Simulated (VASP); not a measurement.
# Co (Im-3m) in VASP: further runs, part 2 of 2

VASP 6.6.1. The steps go on from the part before.

## Step 3: Single point, PBEsol (volume scaled by 0.92)

The input, INCAR:

```
ALGO     = Normal         # electronic algorithm
EDIFF    = 1E-6           # SCF threshold, eV
ENCUT    = 520            # plane-wave cutoff, eV
GGA      = PS             # functional
ISIF     = 2              # what is computed and relaxed
ISMEAR   = -1             # smearing method
LASPH    = T              # aspherical terms in the spheres
LCHARG   = F              # write CHGCAR
LREAL    = F              # projectors in reciprocal space
LWAVE    = F              # write WAVECAR
NBANDS   = 10             # bands
NELM     = 60             # most SCF steps
PREC     = Accurate       # precision mode
SIGMA    = 0.1            # smearing width, eV
```

The input, KPOINTS:

```
k-points
0
Gamma
  26 26 26
```

The input, POSCAR:

```
Co
1.0
   -1.3258590084      1.3258590084      1.3258590084
    1.3258590084     -1.3258590084      1.3258590084
    1.3258590084      1.3258590084     -1.3258590084
Co
1
Direct
    0.0000000000      0.0000000000      0.0000000000
```

Potentials or basis: VASP PAW PBE potentials, release 64 (Co).

On the command line:

```sh
> cat potpaw_PBE.64/Co/POTCAR > POTCAR
> mpirun -np 1 vasp_std > vasp.out
```

OUTCAR:

```text
EDIFF = 1E-6
   ENCUT = 520
   GGA = PS
   ISIF = 2
   ISMEAR = -1
   LASPH = T
   LREAL = F
   NELM = 60
   PREC = Accurate

 ion  position               nearest neighbor table
   1  0.000  0.000  0.000-

  LATTYP: Found a body centered cubic cell.
 ALAT       =     2.6517180168

  Lattice vectors:

 A1 = (  -1.3258590084,   1.3258590084,   1.3258590084)
 A2 = (   1.3258590084,  -1.3258590084,   1.3258590084)
 A3 = (   1.3258590084,   1.3258590084,  -1.3258590084)

Analysis of symmetry for initial positions (statically):
=====================================================================
 Subroutine PRICEL returns:
 Original cell was already a primitive cell.

 Routine SETGRP: Setting up the symmetry group for a
 body centered cubic supercell.

 Subroutine GETGRP returns: Found 48 space group operations
 (whereof 48 operations were pure point group operations)
 out of a pool of 48 trial point group operations.

The static configuration has the point symmetry O_h .

Analysis of symmetry for dynamics (positions and initial velocities):
=====================================================================
 Subroutine PRICEL returns:
 Original cell was already a primitive cell.

 Routine SETGRP: Setting up the symmetry group for a
 body centered cubic supercell.

 Subroutine GETGRP returns: Found 48 space group operations
 (whereof 48 operations were pure point group operations)
 out of a pool of 48 trial point group operations.

The dynamic configuration has the point symmetry O_h .

 Subroutine INISYM returns: Found 48 space group operations
 (whereof 48 operations are pure point group operations),
 and found     1 'primitive' translations

----------------------------------------------------------------------------------------

                                     Primitive cell

  volume of cell :       9.3229

  direct lattice vectors                    reciprocal lattice vectors
    -1.325859008  1.325859008  1.325859008     0.000000000  0.377114004  0.377114004
     1.325859008 -1.325859008  1.325859008     0.377114004  0.000000000  0.377114004
     1.325859008  1.325859008 -1.325859008     0.377114004  0.377114004  0.000000000

  length of vectors
     2.296455166  2.296455166  2.296455166     0.533319740  0.533319740  0.533319740

  position of ions in fractional coordinates (direct lattice)
     0.000000000  0.000000000  0.000000000

  ion indices of the primitive-cell ions
   primitive index   ion index
                 1           1

----------------------------------------------------------------------------------------

 KPOINTS: k-points

Automatic generation of k-mesh.
 Grid dimensions read from file:
 generate k-points for:   26   26   26

 Generating k-lattice:

  Cartesian coordinates                     Fractional coordinates (reciprocal lattice)
     0.000000000  0.014504385  0.014504385     0.038461538  0.000000000  0.000000000
     0.014504385  0.000000000  0.014504385     0.000000000  0.038461538  0.000000000
     0.014504385  0.014504385  0.000000000     0.000000000  0.000000000  0.038461538

  Length of vectors
     0.020512298  0.020512298  0.020512298

  Shift w.r.t. Gamma in fractional coordinates (k-lattice)
     0.000000000  0.000000000  0.000000000

 Subroutine IBZKPT returns following result:
 ===========================================

 Found    511 irreducible k-points:

 Following reciprocal coordinates:
            Coordinates               Weight
  0.000000  0.000000  0.000000      1.000000
  0.038462  0.000000  0.000000     12.000000
  0.076923  0.000000  0.000000     12.000000
  0.115385  0.000000  0.000000     12.000000
  0.153846  0.000000  0.000000     12.000000
  0.192308  0.000000  0.000000     12.000000
[... 16 lines left out ...]
  0.346154  0.038462  0.000000     48.000000
  0.384615  0.038462  0.000000     48.000000
 [... further k-points ...]
   k-points           NKPTS =    511   k-points in BZ     NKDIM =    511   number of bands    NBANDS=     10
   number of dos      NEDOS =    301   number of ions     NIONS =      1
   total plane-waves  NPLWV =   5832
   dimension x,y,z NGX =    18 NGY =   18 NGZ =   18
   dimension x,y,z NGXF=    36 NGYF=   36 NGZF=   36
   ions per type =               1
   NGX,Y,Z   is equivalent  to a cutoff of  13.03, 13.03, 13.03 a.u.
   NGXF,Y,Z  is equivalent  to a cutoff of  26.06, 26.06, 26.06 a.u.
 SYSTEM =  unknown system
   PREC   = accura    normal or accurate (medium, high low for compatibility)
   ISTART =      0    job   : 0-new  1-cont  2-samecut
   ICHARG =      2    charge: 1-file 2-atom 10-const
   ISPIN  =      1    spin polarized calculation?
   LNONCOLLINEAR =      F non collinear calculations
   LSORBIT =      F    spin-orbit coupling
   LASPH  =      T    aspherical Exc in radial PAW
   ENCUT  =  520.0 eV  38.22 Ry    6.18 a.u.   4.27  4.27  4.27*2*pi/ulx,y,z
   NELM   =     60;   NELMIN=  2; NELMDL= -5     # of ELM steps
   EDIFF  = 0.1E-05   stopping-criterion for ELM
   LREAL  =      F    real-space projection
   EDIFFG = 0.1E-04   stopping-criterion for IOM
   NSW    =      0    number of steps for IOM
   IBRION =     -1    ionic relax: 0-MD 1-quasi-New 2-CG
   NFREE  =      0    steps in history (QN), initial steepest desc. (CG)
   ISIF   =      2    stress and relaxation
   ISYM   =      2    0-nonsym 1-usesym 2-fastsym
   POTIM  = 0.5000    time-step for ionic-motion
   TEBEG  =    0.0;   TEEND  =   0.0 temperature during run
   PSTRESS=    0.0 pullay stress
   NELECT =       9.0000    total number of electrons
   NUPDOWN=      -1.0000    fix difference up-down
   EMIN   =  10.00;   EMAX   =-10.00  energy-range for DOS
   EFERMI =   0.00;   METHOD = LEGACY
   ISMEAR =    -1;   SIGMA  =   0.10  broadening in eV -4-tet -1-fermi 0-gaus
   EFERMI_NEDOS =   21; number of points for ismear=-14 and -15
   IALGO  =     38    algorithm
   IMIX   =      4    mixing-type and parameters
     AMIX     =   0.40;   BMIX     =  1.00
     AMIX_MAG =   1.60;   BMIX_MAG =  1.00
  volume/ion in A,a.u.               =       9.32        62.91
  Fermi-wavevector in a.u.,A,eV,Ry     =   1.617974  3.057528 35.617894  2.617841
  Thomas-Fermi vector in A             =   2.712312
   LORBIT       =      0    0 simple, 1 ext, 2 COOP (PROOUT), +10 PAW based schemes
   GGA     = PS    functional components
   LHFCALC =     F    Hartree Fock is set to
   AEXX    =    0.0000 exact exchange contribution
   IVDW    =     0    specifies the selected vdW correction
   LEPSILON=     F    determine dielectric tensor
   LRPA    =     F    only Hartree local field effects (RPA)
 non-spin polarized calculation
  energy-cutoff  :      520.00
  volume of cell :        9.32
 maximum number of plane-waves:       259
 NGX is ok and might be reduce to    18
   NGX =  9   NGY =  9   NGZ =  9

 number of electron       9.0000003 magnetization

 Free energy of the ion-electron system (eV)
  ---------------------------------------------------
  ext. energy  EPLUGINS =         0.00000000
  ---------------------------------------------------
  free energy    TOTEN  =        -7.32828785 eV

  energy without entropy =       -7.23103848  energy(sigma->0) =       -7.27966317

 E-fermi :  12.3392     XC(G=0): -14.5134

 val. band max:       12.3379908898   @ k =  -0.4231   0.4615   0.3462
 cond. band min:      12.3392486699   @ k =  -0.4231   0.4231   0.3846
 fundamental gap:      0.0012577801
 Fermi energy:        12.3392232336

 k-point     1 :       0.0000    0.0000    0.0000
  band No.  band energies     occupation
      1       2.5348      2.00000
      2      10.1377      2.00000
      3      10.1377      2.00000
      4      10.1377      2.00000
      5      12.0001      1.93487
      6      12.0001      1.93487
      7      39.5748      0.00000
      8      39.5748      0.00000
      9      39.5748      0.00000
     10      46.2455      0.00000
[... 287 lines left out ...]
 k-point    24 :       0.3846    0.0385    0.0000
  band No.  band energies     occupation
      1       6.8239      2.00000
      2       8.8937      2.00000
      3      11.1887      1.99998
      4      11.9485      1.96061
      5      12.3058      1.16553
      6      13.2156      0.00031
      7      23.2306      0.00000
      8      32.8164      0.00000
      9      35.7435      0.00000
     10      39.3448      0.00000

 [... further k-points ...]

------------------------ aborting loop because EDIFF is reached ----------------------------------------

  FORCE on cell =-STRESS in cart. coord.  units (eV):
  Direction    XX          YY          ZZ          XY          YZ          ZX
  --------------------------------------------------------------------------------------
  -------------------------------------------------------------------------------------
  Total        1.5000379      1.5000379      1.5000379      0.0000000      0.0000000      0.0000000
  in kB      257.7868674    257.7868674    257.7868674      0.0000000      0.0000000      0.0000000
  external PRESSURE =     257.7868674 kB  Pullay stress =       0.0000000 kB

 VOLUME and BASIS-vectors are now :
 -----------------------------------------------------------------------------
  energy-cutoff  :      520.00
  volume of cell :        9.32
      direct lattice vectors                 reciprocal lattice vectors
    -1.325859008  1.325859008  1.325859008     0.000000000  0.377114004  0.377114004
     1.325859008 -1.325859008  1.325859008     0.377114004  0.000000000  0.377114004
     1.325859008  1.325859008 -1.325859008     0.377114004  0.377114004  0.000000000

 POSITION                                       TOTAL-FORCE (eV/Angst)
 -----------------------------------------------------------------------------------
      0.00000      0.00000      0.00000         0.000000     -0.000000     -0.000000
 -----------------------------------------------------------------------------------
    total drift:                                0.000000     -0.000000      0.000000

  FREE ENERGIE OF THE ION-ELECTRON SYSTEM (eV)
  ---------------------------------------------------
  free  energy   TOTEN  =        -7.3282878548 eV

  energy  without entropy=       -7.2310384804  energy(sigma->0) =       -7.27966317
```

Run time: 42 s. Hardware: 1 thread of AMD EPYC 7R43 (Zen 3), shared host; peak memory 0.12 GiB.

What came out:

- Free energy: -7.3283 eV
- Pressure: 25.8 GPa

Caveat: the cell differs from its parent crystal (volume scaled by 0.92); the PAW data sets were made with another functional, which shifts forces and pressure a little; the run has no spin polarisation.

## Step 4: Relaxation of cell and atoms, PBEsol

This run uses another cell than the first one, of 11.07 Å³/atom, 1.093 times its volume.

The input, INCAR:

```
PREC     = Accurate       # precision mode
ENCUT    = 600            # plane-wave cutoff, eV
EDIFF    = 1E-6           # SCF threshold, eV
ISMEAR   = -1             # smearing method
SIGMA    = 0.1            # smearing width, eV
LREAL    = False          # projectors in reciprocal space
LASPH    = True           # aspherical terms in the spheres
NELM     = 100            # most SCF steps
ALGO     = Normal         # electronic algorithm
ISIF     = 3              # what is computed and relaxed
LWAVE    = False          # write WAVECAR
LCHARG   = False          # write CHGCAR
GGA      = PS             # functional
IBRION   = 2              # ionic algorithm
NSW      = 80             # ionic steps
EDIFFG   = -0.01          # ionic threshold
```

The input, KPOINTS:

```
regular mesh
0
Gamma
  16 16 16
```

The input, POSCAR:

```
Co
1.0
   -1.4041371717      1.4041371717      1.4041371717
    1.4041371717     -1.4041371717      1.4041371717
    1.4041371717      1.4041371717     -1.4041371717
Co
1
Direct
    0.0000000000      0.0000000000      0.0000000000
```

On the command line:

```sh
> cat potpaw_PBE.64/Co/POTCAR > POTCAR
> mpirun -np 1 vasp_std > vasp.out
```

Wall time 59 s (1 thread of AMD EPYC 7R43 (Zen 3), shared host); peak memory 0.11 GiB.

The run converged. Its results:

```
Free energy                            : -7.3860 eV
Relaxed volume                         : 10.10 Å³/atom
Relaxed cell                           : a = 2.358 Å, b = 2.358 Å, c = 2.358 Å, α = 109.47°, β = 109.47°, γ = 109.47°
Space group after relaxing (to 0.05 Å) : Im-3m (No. 229)
Energy gained by relaxing              : 66.5 meV/atom
Ionic steps                            : 4
Pressure after relaxing                : -0.1 GPa
```

The path:
```
step  energy change (eV)  largest force (eV/Å)  pressure (GPa)  volume (Å³)
   1              0.0000                0.0000          -19.84        11.07
   2              0.0518                0.0000           39.34         9.02
   3             -0.0665                0.0000           -0.65        10.12
   4             -0.0665                0.0000           -0.08        10.10
```

Final structure:
```
Co
1.0
    -1.36152    1.36152    1.36152
     1.36152   -1.36152    1.36152
     1.36152    1.36152   -1.36152
Co
1
Direct
  0.00000 0.00000 0.00000
```

Levels at points of the mesh, in eV from the Fermi level:
```csv
k point,band 2,band 3,band 4,band 5,band 6,band 7,band 8
"(0.00, 0.00, 0.00)",-1.96,-1.96,-1.96,-0.30,-0.30,26.47,26.47
"(0.50, 0.00, 0.00)",-3.17,-0.34,-0.07,0.34,0.96,8.11,19.52
"(0.50, 0.50, 0.50)",-4.60,0.67,0.67,0.67,10.54,10.54,10.54
```

Caveat: the PAW data sets were made with another functional, which shifts forces and pressure a little; the run has no spin polarisation. Spin polarisation is off, so any magnetic state and its effect on volume and gap are missing.

## Step 5: Single point, PBEsol (volume scaled by 0.96)

The input, INCAR:

```
ALGO = Normal
EDIFF = 1E-6
ENCUT = 520
GGA = PS
ISIF = 2
ISMEAR = -1
LASPH = T
LCHARG = F
LREAL = F
LWAVE = F
NBANDS = 10
NELM = 60
PREC = Accurate
SIGMA = 0.1
```

The input, KPOINTS:

```
k-points
0
Gamma
  26 26 26
```

The input, POSCAR:

```
Co
1.0
   -1.3448024107      1.3448024107      1.3448024107
    1.3448024107     -1.3448024107      1.3448024107
    1.3448024107      1.3448024107     -1.3448024107
Co
1
Direct
    0.0000000000      0.0000000000      0.0000000000
```

On the command line:

```sh
> cat potpaw_PBE.64/Co/POTCAR > POTCAR
> mpirun -np 1 vasp_std > vasp.out
```

Wall time 46 s (1 thread of AMD EPYC 7R43 (Zen 3), shared host); peak memory 0.12 GiB.

It converged, with:

| Quantity | Value |
| --- | --- |
| Free energy | -7.3737 eV |
| Pressure | 10.8 GPa |

Levels at points of the mesh, in eV from the Fermi level:
```csv
k point,band 1,band 2,band 3,band 4,band 5,band 6,band 7,band 8,band 9,band 10
"(0.00, 0.00, 0.00)",-9.51,-2.07,-2.07,-2.07,-0.32,-0.32,26.83,26.83,26.83,33.13
"(0.50, 0.00, 0.00)",-5.18,-3.35,-0.35,-0.08,0.31,1.01,8.45,19.83,22.31,25.88
"(0.50, 0.50, 0.50)",-4.87,-4.87,0.70,0.70,0.70,10.81,10.81,10.81,17.36,17.36
```

Caveat: the cell differs from its parent crystal (volume scaled by 0.96); the PAW data sets were made with another functional, which shifts forces and pressure a little; the run has no spin polarisation. Spin polarisation is off, so any magnetic state and its effect on volume and gap are missing.

## Step 6: Summary

| task | cell | k mesh | cutoff (eV) | gap on the mesh (eV) | pressure (GPa) |
| --- | --- | --- | --- | --- | --- |
| single point | a = 2.361 Å, angles 109.5°, 1 atom | 16 × 16 × 16 | 520 | none | -1.0 |
| single point | a = 2.296 Å, angles 109.5°, 1 atom | 26 × 26 × 26 | 520 | none | 25.8 |
| relaxation of cell and atoms | relaxed from a = 2.432 Å, angles 109.5°, 1 atom | 16 × 16 × 16 | 600 | none | -0.1 |
| single point | a = 2.329 Å, angles 109.5°, 1 atom | 26 × 26 × 26 | 520 | none | 10.8 |

Alike in all rows: level PBEsol; potentials or basis VASP PAW PBE potentials, release 64 (Co); no spin polarisation; smearing fermi-dirac 0.1 eV.

Caveats: the PAW data sets were made with another functional, which shifts forces and pressure a little; the run has no spin polarisation.

Absolute energies hang on the potentials; compare differences alone.
